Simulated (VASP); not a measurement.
# SiH4C16 in VASP: a series of runs

SiH4C16 is run at these levels: LDA; tasks: single point.

Everything below comes from runs of VASP 6.6.1. Logs are shortened: lines on timing, memory, paths and dates and some standing lists are left out, and cuts for length are marked.

## (1) The cell of the first run

The cell holds a slab with vacuum, 21 atoms: a = 5.049 Å, b = 5.049 Å, c = 15.676 Å, α = 90.00°, β = 90.00°, γ = 60.00°.

## (2) Single point, LDA, collinear spin

INCAR reads:

```
SYSTEM = SiH4C16
ALGO = Normal ; EDIFF = 1E-6
ENCUT = 520 ; GGA = CA
GGA_COMPAT = .False. ; ISIF = 2
ISMEAR = 0 ; ISPIN = 2
LASPH = .True. ; LCHARG = .False.
LORBIT = 11 ; LREAL = .False.
LWAVE = .False. ; MAGMOM = 0 0 0 0 0 0 0 0 0 0 0 0 0 0 0 0 0 0 0 0 1
NBANDS = 56 ; NELM = 200
NELMDL = -8 ; PREC = Accurate
SIGMA = 0.05
```

KPOINTS reads:

```
k-points
0
Gamma
  3 3 1
  0 0 0
```

POSCAR reads:

```
SiH4C16
1.0
    5.0487420000      0.0000000000      0.0000000000
    2.5243710000      4.3723390000      0.0000000000
    0.0000000000      0.0000000000     15.6764260000
H C Si
4 16 1
Direct
    0.1666667000      0.1666667000      0.0637901000
    0.6666667000      0.1666667000      0.0637901000
    0.1666667000      0.6666667000      0.0637901000
    0.6666667000      0.6666667000      0.0637901000
    0.1666667000      0.1666667000      0.1339591000
    0.6666667000      0.1666667000      0.1339591000
    0.1666667000      0.6666667000      0.1339591000
    0.6666667000      0.6666667000      0.1339591000
   -0.1666667000      0.3333333000      0.1668292000
    0.3333333000      0.3333333000      0.1668292000
   -0.1666667000      0.8333333000      0.1668292000
    0.3333333000      0.8333333000      0.1668292000
   -0.1660071930      0.3321346541      0.2702891971
    0.3333371520      0.3334072255      0.2592000223
   -0.1660338875      0.8339941564      0.2702984335
    0.3321099743      0.8340177946      0.2702885888
    0.0000088632      0.0000386480      0.2893698197
    0.4964807546      0.0071129568      0.2970044206
    0.0070751740      0.4965200361      0.2970026870
    0.4965026070      0.4965443121      0.2970090546
    0.3333272221      0.3335285304      0.3865772065
```

Potentials or basis: VASP PAW LDA potentials, release 64 (H, C, Si).

Command:

```bash
cat potpaw_LDA.64/H/POTCAR potpaw_LDA.64/C/POTCAR potpaw_LDA.64/Si/POTCAR > POTCAR
mpirun -np 1 vasp_std > vasp.out
```

OUTCAR:

```text
SYSTEM = SiH4C16
   EDIFF = 1E-6
   ENCUT = 520
   GGA = CA
   ISIF = 2
   ISMEAR = 0
   ISPIN = 2
   LASPH = .True.
   LORBIT = 11
   LREAL = .False.
   NELM = 200
   NELMDL = -8
   PREC = Accurate

 ion  position               nearest neighbor table
   1  0.167  0.167  0.064-   5 1.10
   2  0.667  0.167  0.064-   6 1.10
   3  0.167  0.667  0.064-   7 1.10
   4  0.667  0.667  0.064-   8 1.10
   5  0.167  0.167  0.134-   1 1.10  10 1.55   9 1.55  12 1.55
   6  0.667  0.167  0.134-   2 1.10   9 1.55  10 1.55  11 1.55
   7  0.167  0.667  0.134-   3 1.10  12 1.55  11 1.55  10 1.55
   8  0.667  0.667  0.134-   4 1.10  11 1.55  12 1.55   9 1.55
   9  0.833  0.333  0.167-   6 1.55   5 1.55   8 1.55  13 1.62
  10  0.333  0.333  0.167-  14 1.45   5 1.55   6 1.55   7 1.55
  11  0.833  0.833  0.167-   8 1.55   7 1.55   6 1.55  15 1.62
  12  0.333  0.833  0.167-   7 1.55   8 1.55   5 1.55  16 1.62
  13  0.834  0.332  0.270-  17 1.48  19 1.53  20 1.53   9 1.62
  14  0.333  0.333  0.259-  10 1.45  19 1.54  18 1.54  20 1.54  21 2.00
  15  0.834  0.834  0.270-  17 1.48  19 1.53  18 1.53  11 1.62
  16  0.332  0.834  0.270-  17 1.48  18 1.53  20 1.53  12 1.62
  17  0.000  0.000  0.289-  15 1.48  13 1.48  16 1.48
  18  0.496  0.007  0.297-  16 1.53  15 1.53  14 1.54  21 2.00
  19  0.007  0.497  0.297-  15 1.53  13 1.53  14 1.54  21 2.00
  20  0.497  0.497  0.297-  16 1.53  13 1.53  14 1.54  21 2.00
  21  0.333  0.334  0.387-  14 2.00  20 2.00  19 2.00  18 2.00

  LATTYP: Found a hexagonal cell.
 ALAT       =     5.0487421480
 C/A-ratio  =     3.1050161685

  Lattice vectors:

 A1 = (  -2.5243710000,  -4.3723390000,   0.0000000000)
 A2 = (   5.0487420000,   0.0000000000,   0.0000000000)
 A3 = (   0.0000000000,   0.0000000000,  15.6764260000)

Analysis of symmetry for initial positions (statically):
=====================================================================
 Subroutine PRICEL returns:
 Original cell was already a primitive cell.

 Routine SETGRP: Setting up the symmetry group for a
 hexagonal supercell.

 Subroutine GETGRP returns: Found  1 space group operations
 (whereof  1 operations were pure point group operations)
 out of a pool of 24 trial point group operations.

The static configuration has the point symmetry C_1 .

Analysis of symmetry for dynamics (positions and initial velocities):
=====================================================================
 Subroutine PRICEL returns:
 Original cell was already a primitive cell.

 Routine SETGRP: Setting up the symmetry group for a
 hexagonal supercell.

 Subroutine GETGRP returns: Found  1 space group operations
 (whereof  1 operations were pure point group operations)
 out of a pool of 24 trial point group operations.

The dynamic configuration has the point symmetry C_1 .

Analysis of structural, dynamic, and magnetic symmetry:
=====================================================================
 Subroutine PRICEL returns:
 Original cell was already a primitive cell.

 Routine SETGRP: Setting up the symmetry group for a
 hexagonal supercell.

 Subroutine GETGRP returns: Found  1 space group operations
 (whereof  1 operations were pure point group operations)
 out of a pool of 24 trial point group operations.

The overall configuration has the point symmetry C_1 .

 Subroutine INISYM returns: Found  1 space group operations
 (whereof  1 operations are pure point group operations),
 and found     1 'primitive' translations

----------------------------------------------------------------------------------------

                                     Primitive cell

  volume of cell :     346.0541

  direct lattice vectors                    reciprocal lattice vectors
     5.048742000  0.000000000  0.000000000     0.198069143 -0.114355268  0.000000000
     2.524371000  4.372339000  0.000000000     0.000000000  0.228710537  0.000000000
     0.000000000  0.000000000 15.676426000     0.000000000  0.000000000  0.063790050

  length of vectors
     5.048742000  5.048742148 15.676426000     0.228710544  0.228710537  0.063790050

  position of ions in fractional coordinates (direct lattice)
     0.166666700  0.166666700  0.063790100
     0.666666700  0.166666700  0.063790100
     0.166666700  0.666666700  0.063790100
     0.666666700  0.666666700  0.063790100
[... 81 lines left out ...]
   NGX,Y,Z   is equivalent  to a cutoff of  13.17, 13.17, 12.73 a.u.
   NGXF,Y,Z  is equivalent  to a cutoff of  26.34, 26.34, 25.45 a.u.
 SYSTEM =  SiH4C16
   PREC   = accura    normal or accurate (medium, high low for compatibility)
   ISTART =      0    job   : 0-new  1-cont  2-samecut
   ICHARG =      2    charge: 1-file 2-atom 10-const
   ISPIN  =      2    spin polarized calculation?
   LNONCOLLINEAR =      F non collinear calculations
   LSORBIT =      F    spin-orbit coupling
   LASPH  =      T    aspherical Exc in radial PAW
   ENCUT  =  520.0 eV  38.22 Ry    6.18 a.u.   9.39  9.39 29.15*2*pi/ulx,y,z
   NELM   =    200;   NELMIN=  2; NELMDL= -8     # of ELM steps
   EDIFF  = 0.1E-05   stopping-criterion for ELM
   LREAL  =      F    real-space projection
   EDIFFG = 0.1E-04   stopping-criterion for IOM
   NSW    =      0    number of steps for IOM
   IBRION =     -1    ionic relax: 0-MD 1-quasi-New 2-CG
   NFREE  =      0    steps in history (QN), initial steepest desc. (CG)
   ISIF   =      2    stress and relaxation
   ISYM   =      2    0-nonsym 1-usesym 2-fastsym
   POTIM  = 0.5000    time-step for ionic-motion
   TEBEG  =    0.0;   TEEND  =   0.0 temperature during run
   PSTRESS=    0.0 pullay stress
   NELECT =      72.0000    total number of electrons
   NUPDOWN=      -1.0000    fix difference up-down
   EMIN   =  10.00;   EMAX   =-10.00  energy-range for DOS
   EFERMI =   0.00;   METHOD = LEGACY
   ISMEAR =     0;   SIGMA  =   0.05  broadening in eV -4-tet -1-fermi 0-gaus
   EFERMI_NEDOS =   21; number of points for ismear=-14 and -15
   IALGO  =     38    algorithm
   IMIX   =      4    mixing-type and parameters
     AMIX     =   0.40;   BMIX     =  1.00
     AMIX_MAG =   1.60;   BMIX_MAG =  1.00
  volume/ion in A,a.u.               =      16.48       111.20
  Fermi-wavevector in a.u.,A,eV,Ry     =   0.970073  1.833172 12.803642  0.941041
  Thomas-Fermi vector in A             =   2.100178
   LORBIT       =     11    0 simple, 1 ext, 2 COOP (PROOUT), +10 PAW based schemes
   GGA     = CA    functional components
   LHFCALC =     F    Hartree Fock is set to
   AEXX    =    0.0000 exact exchange contribution
   IVDW    =     0    specifies the selected vdW correction
   LEPSILON=     F    determine dielectric tensor
   LRPA    =     F    only Hartree local field effects (RPA)
 spin polarized calculation
 Gauss-broadening in eV      SIGMA  =   0.05
  energy-cutoff  :      520.00
  volume of cell :      346.05
 maximum number of plane-waves:      9383
 NGX is ok and might be reduce to    40

 number of electron      72.0000004 magnetization       0.2389078

 Free energy of the ion-electron system (eV)
  ---------------------------------------------------
  ext. energy  EPLUGINS =         0.00000000
  ---------------------------------------------------
  free energy    TOTEN  =      -176.18549980 eV

  energy without entropy =     -176.17739106  energy(sigma->0) =     -176.18144543

 E-fermi :   0.7466     XC(G=0):  -5.6477

 val. band max:        0.7445580909   @ k =  -0.3333   0.3333   0.0000
 cond. band min:       0.7651030916   @ k =  -0.3333   0.3333   0.0000
 fundamental gap:      0.0205450007
 Fermi energy:         0.7465893986

 spin component 1

 k-point     1 :       0.0000    0.0000    0.0000
  band No.  band energies     occupation
      1     -20.2794      1.00000
      2     -17.6038      1.00000
      3     -15.4930      1.00000
      4     -14.7561      1.00000
      5     -14.7559      1.00000
      6     -13.9097      1.00000
[... 244 lines left out ...]
     47       7.0506      0.00000
     48       7.1928      0.00000
 Fermi energy:         0.7465893986

 spin component 2

 k-point     1 :       0.0000    0.0000    0.0000
  band No.  band energies     occupation
      1     -20.2689      1.00000
      2     -17.5931      1.00000
      3     -15.4788      1.00000
      4     -14.7492      1.00000
      5     -14.7490      1.00000
      6     -13.9020      1.00000
[... 244 lines left out ...]
     47       7.0601      0.00000
     48       7.2022      0.00000
 [bands above 48 left out]

------------------------ aborting loop because EDIFF is reached ----------------------------------------

  FORCE on cell =-STRESS in cart. coord.  units (eV):
  Direction    XX          YY          ZZ          XY          YZ          ZX
  --------------------------------------------------------------------------------------
  -------------------------------------------------------------------------------------
  Total      -10.2096978    -10.2079134     -1.9373963     -0.0014830     -0.0173121     -0.0133460
  in kB      -47.2693259    -47.2610643     -8.9698462     -0.0068659     -0.0801525     -0.0617900
  external PRESSURE =     -34.5000788 kB  Pullay stress =       0.0000000 kB

 VOLUME and BASIS-vectors are now :
 -----------------------------------------------------------------------------
  energy-cutoff  :      520.00
  volume of cell :      346.05
      direct lattice vectors                 reciprocal lattice vectors
     5.048742000  0.000000000  0.000000000     0.198069143 -0.114355268  0.000000000
     2.524371000  4.372339000  0.000000000     0.000000000  0.228710537  0.000000000
     0.000000000  0.000000000 15.676426000     0.000000000  0.000000000  0.063790050

 POSITION                                       TOTAL-FORCE (eV/Angst)
 -----------------------------------------------------------------------------------
      1.26219      0.72872      1.00000        -0.003394     -0.001933     -0.255351
      3.78656      0.72872      1.00000         0.003686     -0.002019     -0.255308
      2.52437      2.91489      1.00000         0.000068      0.004326     -0.255317
      5.04874      2.91489      1.00000         0.000134      0.000116     -0.297321
      1.26219      0.72872      2.10000        -0.142826     -0.082393      1.772661
      3.78656      0.72872      2.10000         0.143073     -0.082511      1.773345
[... 13 lines left out ...]
      3.76018      2.17106      4.65604         0.059727      0.034195     -0.064506
      2.52483      1.45830      6.06015        -0.001434     -0.004202      0.103387
 -----------------------------------------------------------------------------------
    total drift:                               -0.000016     -0.000016      0.000654

  FREE ENERGIE OF THE ION-ELECTRON SYSTEM (eV)
  ---------------------------------------------------
  free  energy   TOTEN  =      -176.1854997989 eV

  energy  without entropy=     -176.1773910643  energy(sigma->0) =     -176.18144543

 total charge

# of ion       s       p       d       tot
------------------------------------------
    1        0.631   0.044   0.000   0.676
    2        0.631   0.044   0.000   0.676
    3        0.631   0.044   0.000   0.676
    4        0.631   0.045   0.000   0.676
    5        0.828   1.761   0.000   2.589
    6        0.828   1.761   0.000   2.589
[... 13 lines left out ...]
   20        0.822   1.702   0.000   2.524
   21        0.834   0.776   0.000   1.610
--------------------------------------------------
tot         16.544  28.670   0.000  45.214

 magnetization (x)

# of ion       s       p       d       tot
------------------------------------------
    1        0.001   0.000   0.000   0.001
    2        0.001   0.000   0.000   0.001
    3        0.001   0.000   0.000   0.001
    4       -0.000   0.000   0.000  -0.000
    5       -0.000   0.000   0.000   0.000
    6       -0.000   0.000   0.000   0.000
[... 13 lines left out ...]
   20        0.002   0.016   0.000   0.018
   21        0.008   0.028   0.000   0.036
--------------------------------------------------
tot          0.017   0.107   0.000   0.124
```

Wall time 14 min (1 thread of Oxide Virtual Turin-like, shared host); peak memory 0.43 GiB.

What came out:

```yaml
Free_energy: -176.1855 eV
Largest_force: 3.293 eV/Å
Net_moment: 0.24 μB per cell
Site_moments: H +0.00, -0.00 (each value once); C +0.00, +0.01, -0.00, +0.02 (each value once); Si +0.04 μB
Valence_electrons_inside_the_program's_atomic_spheres: H 0.68; C 2.59, 2.52, 2.61, 2.54, 2.64, 2.55 (each value once); Si 1.61
```

Forces in eV/Å, atoms in the order of the input:
```
H   -0.003 -0.002 -0.255
H    0.004 -0.002 -0.255
H    0.000  0.004 -0.255
H    0.000  0.000 -0.297
C   -0.143 -0.082  1.773
C    0.143 -0.083  1.773
C    0.000  0.165  1.773
C    0.000  0.000  1.964
C    0.001  0.038 -1.048
C    0.002  0.002 -3.293
C   -0.030 -0.017 -1.048
C    0.033 -0.017 -1.048
C   -0.005 -0.077  0.242
C    0.001 -0.004 -0.078
C    0.065  0.039  0.239
C   -0.069  0.036  0.243
C    0.003  0.001 -0.349
C    0.001 -0.068 -0.058
C   -0.061  0.036 -0.060
C    0.060  0.034 -0.065
Si  -0.001 -0.004  0.103
```

Caveat: the k points lie up to 0.48 Å⁻¹ apart; there is no dipole correction, which matters where the two faces differ.

[end of part 1 of 2]
